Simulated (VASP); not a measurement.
# MgO in VASP: further runs

The runs below take MgO through single point, with PBE.

Program: VASP 6.6.1. These are calculated values, not measurements. Logs are shortened: lines on timing, memory, paths and dates and some standing lists are left out, and cuts for length are marked.

## Step 1: The cell of the first run

It takes space group C2/m (No. 12, monoclinic). The conventional cell has a = 6.099 Å, b = 3.521 Å, c = 12.970 Å, α = 90.00°, β = 101.30°, γ = 90.00°. Mg (site symmetry m) has 6 O at 2.03 to 2.80 Å and 4 Mg at 2.61 to 2.94 Å within 3.0 Å. Within 2.7 Å of Mg (site symmetry m) lie 5 O at 2.03 to 2.12 Å. Mg (site symmetry m) has 5 O at 2.03 to 2.12 Å within 2.7 Å. O (site symmetry m) has 6 Mg at 2.03 to 2.80 Å and 4 O at 2.18 to 2.94 Å within 3.0 Å. O (site symmetry m) has 5 Mg at 2.03 to 2.12 Å within 2.7 Å. O (site symmetry m) has 5 Mg at 2.03 to 2.12 Å within 2.7 Å.

## Step 2: Single point, PBE (the part above a cut slid along it)

The input, INCAR:

```
ALGO     = Normal         # electronic algorithm
EDIFF    = 1E-7           # SCF threshold, eV
ENCUT    = 520            # plane-wave cutoff, eV
GGA      = PE             # functional
ISIF     = 2              # what is computed and relaxed
ISMEAR   = 0              # smearing method
ISYM     = 0            
LASPH    = T              # aspherical terms in the spheres
LCHARG   = F              # write CHGCAR
LREAL    = F              # projectors in reciprocal space
LWAVE    = F              # write WAVECAR
NBANDS   = 36             # bands
NELM     = 100            # most SCF steps
PREC     = Accurate       # precision mode
SIGMA    = 0.05           # smearing width, eV
```

The input, KPOINTS:

```
k-points
0
Gamma
  7 7 2
```

The input, POSCAR:

```
MgO
1.0
   -3.5213164963      0.0000000000      0.0000000000
   -1.7606582481     -3.0495495406      0.0000000000
   -1.3204936861     -1.2706456419     12.7181472718
Mg O
6 6
Direct
    0.6527750000      0.6319375000      0.0833500000
    0.5972194444      0.4930486111      0.4166833333
    0.5416638889      0.3541597222      0.7500166667
    0.1805527778     -0.0486180556      0.9166833333
    0.2916638889      0.2291597222      0.2500166667
    0.2361083333      0.0902708333      0.5833500000
    0.5138861111      0.2847152778      0.9166833333
    0.6249972222      0.5624930556      0.2500166667
    0.5694416667      0.4236041667      0.5833500000
    0.3194416667      0.2986041667      0.0833500000
    0.2638861111      0.1597152778      0.4166833333
    0.2083305556      0.0208263889      0.7500166667
```

Potentials or basis: VASP PAW PBE potentials, release 64 (Mg, O).

Launch:

```console
> cat potpaw_PBE.64/Mg/POTCAR potpaw_PBE.64/O/POTCAR > POTCAR
> mpirun -np 1 vasp_std > vasp.out
```

OUTCAR:

```text
EDIFF = 1E-7
   ENCUT = 520
   GGA = PE
   ISIF = 2
   ISMEAR = 0
   ISYM = 0
   LASPH = T
   LREAL = F
   NELM = 100
   PREC = Accurate

 ion  position               nearest neighbor table
   1  0.653  0.632  0.083-  10 2.03  10 2.03  10 2.03   8 2.12   4 2.61   7 2.80   7 2.80   5 2.94
                             5 2.94   5 2.94   4 3.15   4 3.15
   2  0.597  0.493  0.417-  11 2.03  11 2.03  11 2.03   8 2.12   9 2.12   5 2.94   5 2.94   5 2.94
                             6 2.94   6 2.94   6 2.94
   3  0.542  0.354  0.750-  12 2.03  12 2.03  12 2.03   7 2.12   9 2.12   4 2.94   4 2.94   4 2.94
                             6 2.94   6 2.94   6 2.94
   4  0.181  0.951  0.917-   7 2.03   7 2.03   7 2.03  12 2.12   1 2.61  10 2.80  10 2.80   3 2.94
                             3 2.94   3 2.94   1 3.15   1 3.15
   5  0.292  0.229  0.250-   8 2.03   8 2.03   8 2.03  11 2.12  10 2.12   2 2.94   2 2.94   2 2.94
                             1 2.94   1 2.94   1 2.94
   6  0.236  0.090  0.583-   9 2.03   9 2.03   9 2.03  12 2.12  11 2.12   3 2.94   3 2.94   2 2.94
                             2 2.94   2 2.94   3 2.94
   7  0.514  0.285  0.917-   4 2.03   4 2.03   4 2.03   3 2.12   1 2.80   1 2.80
   8  0.625  0.562  0.250-   5 2.03   5 2.03   5 2.03   2 2.12   1 2.12
   9  0.569  0.424  0.583-   6 2.03   6 2.03   6 2.03   3 2.12   2 2.12
  10  0.319  0.299  0.083-   1 2.03   1 2.03   1 2.03   5 2.12   4 2.80   4 2.80
  11  0.264  0.160  0.417-   2 2.03   2 2.03   2 2.03   5 2.12   6 2.12
  12  0.208  0.021  0.750-   3 2.03   3 2.03   3 2.03   4 2.12   6 2.12

IMPORTANT INFORMATION: All symmetrisations will be switched off!
NOSYMM: (Re-)initialisation of all symmetry stuff for point group C_1.

----------------------------------------------------------------------------------------

                                     Primitive cell

  volume of cell :     136.5729

  direct lattice vectors                    reciprocal lattice vectors
    -3.521316496  0.000000000  0.000000000    -0.283984697  0.163958642 -0.013104634
    -1.760658248 -3.049549541  0.000000000     0.000000000 -0.327917283 -0.032761585
    -1.320493686 -1.270645642 12.718147272     0.000000000  0.000000000  0.078627805

  length of vectors
     3.521316496  3.521316496 12.849494696     0.328179030  0.329549793  0.078627805

  position of ions in fractional coordinates (direct lattice)
     0.652775000  0.631937500  0.083350000
     0.597219444  0.493048611  0.416683333
     0.541663889  0.354159722  0.750016667
     0.180552778  0.951381944  0.916683333
     0.291663889  0.229159722  0.250016667
     0.236108333  0.090270833  0.583350000
     0.513886111  0.284715278  0.916683333
[... 130 lines left out ...]
   EFERMI_NEDOS =   21; number of points for ismear=-14 and -15
   IALGO  =     38    algorithm
   IMIX   =      4    mixing-type and parameters
     AMIX     =   0.40;   BMIX     =  1.00
     AMIX_MAG =   1.60;   BMIX_MAG =  1.00
  volume/ion in A,a.u.               =      11.38        76.80
  Fermi-wavevector in a.u.,A,eV,Ry     =   1.155315  2.183229 18.160411  1.334753
  Thomas-Fermi vector in A             =   2.291944
   LORBIT       =      0    0 simple, 1 ext, 2 COOP (PROOUT), +10 PAW based schemes
   GGA     = PE    functional components
   LHFCALC =     F    Hartree Fock is set to
   AEXX    =    0.0000 exact exchange contribution
   IVDW    =     0    specifies the selected vdW correction
   LEPSILON=     F    determine dielectric tensor
   LRPA    =     F    only Hartree local field effects (RPA)
 non-spin polarized calculation
 Gauss-broadening in eV      SIGMA  =   0.05
  energy-cutoff  :      520.00
  volume of cell :      136.57
 maximum number of plane-waves:      3735
 NGX is ok and might be reduce to    28

 number of electron      47.9999987 magnetization

 Free energy of the ion-electron system (eV)
  ---------------------------------------------------
  ext. energy  EPLUGINS =         0.00000000
  ---------------------------------------------------
  free energy    TOTEN  =       -68.25504170 eV

  energy without entropy =      -68.25504170  energy(sigma->0) =      -68.25504170

 E-fermi :   3.0955     XC(G=0):  -9.9602

 val. band max:        2.8282885143   @ k =   0.1429   0.2857   0.5000
 cond. band min:       4.1922138651   @ k =   0.0000   0.0000   0.0000
 fundamental gap:      1.3639253508
 Fermi energy:         3.0955045023

 k-point     1 :       0.0000    0.0000    0.0000
  band No.  band energies     occupation
      1     -14.9425      2.00000
      2     -14.5941      2.00000
      3     -14.4847      2.00000
      4     -13.8842      2.00000
      5     -13.7564      2.00000
      6     -13.3795      2.00000
[... 925 lines left out ...]
     35      12.8868      0.00000
     36      13.1212      0.00000

 [... further k-points ...]

------------------------ aborting loop because EDIFF is reached ----------------------------------------

  FORCE on cell =-STRESS in cart. coord.  units (eV):
  Direction    XX          YY          ZZ          XY          YZ          ZX
  --------------------------------------------------------------------------------------
  -------------------------------------------------------------------------------------
  Total       -2.2342770     -4.6480908      9.7306696     -2.0905536     -1.0623589      1.8394570
  in kB      -26.2109644    -54.5281278    114.1533612    -24.5249023    -12.4628469     21.5792140
  external PRESSURE =      11.1380897 kB  Pullay stress =       0.0000000 kB

 VOLUME and BASIS-vectors are now :
 -----------------------------------------------------------------------------
  energy-cutoff  :      520.00
  volume of cell :      136.57
      direct lattice vectors                 reciprocal lattice vectors
    -3.521316496  0.000000000  0.000000000    -0.283984697  0.163958642 -0.013104634
    -1.760658248 -3.049549541  0.000000000     0.000000000 -0.327917283 -0.032761585
    -1.320493686 -1.270645642 12.718147272     0.000000000  0.000000000  0.078627805

 POSITION                                       TOTAL-FORCE (eV/Angst)
 -----------------------------------------------------------------------------------
     -3.52132     -2.03303      1.06006        -0.540448      0.312132      1.735957
     -3.52132     -2.03303      5.29944         0.001734     -0.000900      0.005293
     -3.52132     -2.03303      9.53882        -0.033300      0.019326     -0.095001
     -3.52132     -4.06607     11.65851         0.540644     -0.312037     -1.735901
     -1.76066     -1.01652      3.17975         0.033498     -0.019243      0.095061
     -1.76066     -1.01652      7.41913        -0.001534      0.000991     -0.005230
     -3.52132     -2.03303     11.65851        -1.164159      0.671965     -2.856438
     -3.52132     -2.03303      3.17975         0.044855     -0.025793     -0.020122
     -3.52132     -2.03303      7.41913        -0.000467      0.000014     -0.004006
     -1.76066     -1.01652      1.06006         1.163876     -0.672204      2.856380
     -1.76066     -1.01652      5.29944         0.000180     -0.000297      0.003939
     -1.76066     -1.01652      9.53882        -0.044877      0.026045      0.020071
 -----------------------------------------------------------------------------------
    total drift:                               -0.001135     -0.000549     -0.000342

  FREE ENERGIE OF THE ION-ELECTRON SYSTEM (eV)
  ---------------------------------------------------
  free  energy   TOTEN  =       -68.2550416992 eV

  energy  without entropy=      -68.2550416992  energy(sigma->0) =      -68.25504170
```

stdout:

```text
POSCAR found type information on POSCAR MgO
 POSCAR found :  2 types and      12 ions
 scaLAPACK will be used
 LDA part: xc-table for (Slater+PW92), standard interpolation
 -----------------------------------------------------------------------------
|                                                                             |
|           W    W    AA    RRRRR   N    N  II  N    N   GGGG   !!!           |
|           W    W   A  A   R    R  NN   N  II  NN   N  G    G  !!!           |
|           W    W  A    A  R    R  N N  N  II  N N  N  G       !!!           |
|           W WW W  AAAAAA  RRRRR   N  N N  II  N  N N  G  GGG   !            |
|           WW  WW  A    A  R   R   N   NN  II  N   NN  G    G                |
|           W    W  A    A  R    R  N    N  II  N    N   GGGG   !!!           |
|                                                                             |
|     Your reciprocal lattice and k-lattice belong to different lattice       |
|     classes:                                                                |
|                                                                             |
|        The reciprocal lattice is base-centered monoclinic,                  |
|        whereas your k-lattice is triclinic.                                 |
|                                                                             |
|     Results are often still useful ...                                      |
|                                                                             |
 -----------------------------------------------------------------------------

 POSCAR, INCAR and KPOINTS ok, starting setup
 FFT: planning ... GRIDC
 FFT: planning ... GRID_SOFT
 FFT: planning ... GRID
 WAVECAR not read
 entering main loop
```

Run time: 3.1 min. Hardware: 1 thread of Intel Xeon 6975P-C (Granite Rapids), shared host; peak memory 0.35 GiB.

Results:

| Property | Result |
| --- | --- |
| Free energy | -68.2550 eV |
| Pressure | 1.1 GPa |
| Largest force | 3.157 eV/Å |
| Band gap on the k mesh | 1.36 eV (least direct gap 1.37 eV) |

Forces on the atoms (eV/Å):
```
Mg  -0.540  0.312  1.736
Mg   0.002 -0.001  0.005
Mg  -0.033  0.019 -0.095
Mg   0.541 -0.312 -1.736
Mg   0.033 -0.019  0.095
Mg  -0.002  0.001 -0.005
O   -1.164  0.672 -2.856
O    0.045 -0.026 -0.020
O    0.000  0.000 -0.004
O    1.164 -0.672  2.856
O    0.000  0.000  0.004
O   -0.045  0.026  0.020
```

Stress tensor (GPa, compression positive):
```
-2.62 -2.45  2.16
-2.45 -5.45 -1.25
 2.16 -1.25 11.42
```

Caveat: the cell differs from its parent crystal (the part above a cut slid along it); the stress differs along the axes, from -5 to 11 GPa; forces of over 1 eV/Å act on the atoms, so gaps and moduli don't describe the material at rest. A k mesh can miss the band edges.

## Step 3: Single point, PBE (the part above a cut slid along it)

INCAR, as its differences from that of step 2:

```diff
@@ -1,3 +1,3 @@
 ALGO     = Normal         # electronic algorithm
-EDIFF    = 1E-7           # SCF threshold, eV
+EDIFF    = 1E-6           # SCF threshold, eV
 ENCUT    = 520            # plane-wave cutoff, eV
@@ -6,3 +6,2 @@
 ISMEAR   = 0              # smearing method
-ISYM     = 0            
 LASPH    = T              # aspherical terms in the spheres
```

KPOINTS is that of step 2.

The input, POSCAR:

```
MgO
1.0
   -3.5213164963      0.0000000000      0.0000000000
   -1.7606582481     -3.0495495406      0.0000000000
   -1.0270506448     -1.2706456419     12.7181472718
Mg O
6 6
Direct
    0.6597208333      0.6319375000      0.0833500000
    0.6319430556      0.4930486111      0.4166833333
    0.6041652778      0.3541597222      0.7500166667
    0.2569430556     -0.0486180556      0.9166833333
    0.3124986111      0.2291597222      0.2500166667
    0.2847208333      0.0902708333      0.5833500000
    0.5902763889      0.2847152778      0.9166833333
    0.6458319444      0.5624930556      0.2500166667
    0.6180541667      0.4236041667      0.5833500000
    0.3263875000      0.2986041667      0.0833500000
    0.2986097222      0.1597152778      0.4166833333
    0.2708319444      0.0208263889      0.7500166667
```

Potentials or basis: VASP PAW PBE potentials, release 64 (Mg, O).

Launch:

```console
> cat potpaw_PBE.64/Mg/POTCAR potpaw_PBE.64/O/POTCAR > POTCAR
> mpirun -np 1 vasp_std > vasp.out
```

Run time: 2.8 min. Hardware: 1 thread of Intel Xeon 6975P-C (Granite Rapids), shared host; peak memory 0.36 GiB.

Results (log left out):

- Free energy: -68.4797 eV
- Pressure: 0.7 GPa
- Largest force: 2.479 eV/Å
- Band gap on the k mesh: 1.78 eV

Forces on the atoms (eV/Å):
```
Mg  -0.777  0.712  1.962
Mg   0.002 -0.001  0.004
Mg  -0.043  0.007 -0.073
Mg   0.777 -0.712 -1.962
Mg   0.043 -0.007  0.073
Mg  -0.002  0.001 -0.004
O   -1.446  0.319 -1.989
O    0.057 -0.023 -0.016
O    0.000  0.001 -0.003
O    1.446 -0.319  1.989
O    0.000 -0.001  0.003
O   -0.057  0.023  0.016
```

Stress tensor (GPa, compression positive):
```
-1.94 -3.25  2.44
-3.25 -5.69  0.74
 2.44  0.74  9.67
```

Levels at points of the mesh, in eV from the valence-band top:
| k point | band 21 | band 22 | band 23 | band 24 | band 25 | band 26 | band 27 | band 28 |
| --- | --- | --- | --- | --- | --- | --- | --- | --- |
| (0.00, 0.00, 0.00) | -1.56 | -1.54 | -1.49 | 0.00 | 1.78 | 3.58 | 4.21 | 6.32 |
| (0.00, 0.00, 0.50) | -1.51 | -1.48 | -1.26 | -0.22 | 2.01 | 3.14 | 4.93 | 5.38 |

Caveat: the cell differs from its parent crystal (the part above a cut slid along it); the stress differs along the axes, from -6 to 10 GPa; forces of over 1 eV/Å act on the atoms, so gaps and moduli don't describe the material at rest. A k mesh can miss the band edges.
